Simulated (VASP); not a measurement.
Set up this calculation in VASP 6.6.1, as the native input.

```yaml
Task: single point
Functional: PBE
Potentials_or_basis: VASP PAW PBE potentials, release 64 (Ti_sv, O)
Cutoff: 600 eV
k_mesh: 10 × 10 × 10
Occupations: gaussian, width 0.05 eV
Spin: collinear spin
Starting_moments: "[1.2, 0.04] μB"
Hubbard_terms: Ti d U = 3.0 eV
Dipole_correction: no
Further_INCAR_settings: ALGO = Normal; EDIFF = 1e-06; NBANDS = 20
```

The structure of TiO lies in POSCAR:

```
TiO
1.0
    0.0000000000      2.3874375799      2.3874375799
    2.3874375799      0.0000000000      2.3874375799
    2.3874375799      2.3874375799      0.0000000000
Ti O
1 1
Direct
    0.0000000000      0.0000000000      0.0000000000
    0.2500000000      0.2500000000      0.2500000000
```

One way to write it, as run:

INCAR

```
SYSTEM = TiO
ALGO = Normal ; EDIFF = 1E-6
ENCUT = 600 ; GGA = PE
GGA_COMPAT = .FALSE. ; ISIF = 2
ISMEAR = 0 ; ISPIN = 2
LASPH = .TRUE. ; LCHARG = .TRUE.
LDAU = .TRUE. ; LDAUJ = 0 0
LDAUL = 2 -1 ; LDAUPRINT = 1
LDAUTYPE = 2 ; LDAUU = 3 0
LELF = .TRUE. ; LMAXMIX = 4
LORBIT = 11 ; LREAL = .FALSE.
LVHAR = .TRUE. ; LWAVE = .FALSE.
MAGMOM = 1.2 0.04 ; NBANDS = 20
NELM = 200 ; PREC = Accurate
SIGMA = 0.05
```

KPOINTS

```
k-points
0
G
  10 10 10
  0 0 0
```

Potentials or basis: VASP PAW PBE potentials, release 64 (Ti_sv, O).

Run with:

```console
$ cat potpaw_PBE.64/Ti_sv/POTCAR potpaw_PBE.64/O/POTCAR > POTCAR
$ mpirun -np 1 vasp_std > vasp.out
```

Results of the run:

| Property | Result |
| --- | --- |
| Pressure | -8.0 GPa |
| Net moment | -0.29 μB per cell |
| Site moments | Ti -0.26; O +0.02 μB |
| Valence electrons inside the program's atomic spheres | Ti 10.06; O 5.03 |

Caveat: the cell stands under tension; a moment this small can come from the mesh or the smearing.

Run time: 64 s on 1 thread of Intel Xeon 8481C, with other jobs on the host, peak memory 0.2 GiB.
